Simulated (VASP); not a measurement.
# MnHg: single point with r2SCAN

The system is MnHg.

```
Mn Hg
1.0
     3.33127    0.00000    0.00000
     0.00000    3.33127    0.00000
     0.00000    0.00000    3.35660
Mn Hg
1 1
Direct
  0.50000 0.50000 0.50000
  0.00000 0.00000 0.00000
```

```yaml
Program: VASP 6.6.1
Task: single point
Functional: r2SCAN
Potentials_or_basis: VASP PAW PBE potentials, release 64 (Mn_pv, Hg)
Cutoff: 520 eV
k_mesh: 9 × 9 × 9
Occupations: fermi-dirac, width 0.05 eV
Spin: collinear spin, ferromagnetic start
Starting_moments: "[4.0, 0.0] μB"
Dipole_correction: no
Further_INCAR_settings: ALGO = Normal; EDIFF = 1e-06; NBANDS = 24
```

The pressure is -0.1 GPa and the net moment is 4.23 μB per cell. The site moments are Mn +4.17; Hg -0.06 μB. The valence electrons inside the program's atomic spheres are Mn 11.35; Hg 10.61.

Stress tensor (GPa, compression positive):
```
-0.02  0.00  0.00
 0.00 -0.02  0.00
 0.00  0.00 -0.27
```

Levels at points of the mesh, in eV from the Fermi level:
Spin up:
```
           k point  band 13  band 14  band 15  band 16  band 17  band 18
(0.00, 0.00, 0.00)    -3.24    -3.24     4.56     4.78     4.78     8.34
```
Spin down:
```csv
k point,band 7,band 8,band 9,band 10,band 11,band 12,band 13,band 14
"(0.00, 0.00, 0.00)",-7.60,-7.60,-7.59,0.73,0.75,1.93,1.93,1.94
```

Run time: 3.6 min on 1 thread of Intel(R) Xeon(R) 6975P-C (Granite Rapids), on a shared host, peak memory 0.26 GiB.

Caveat: the PAW data sets were made with another functional, which shifts forces and pressure a little; spin-orbit coupling is left out, which moves the levels of the heavy elements.
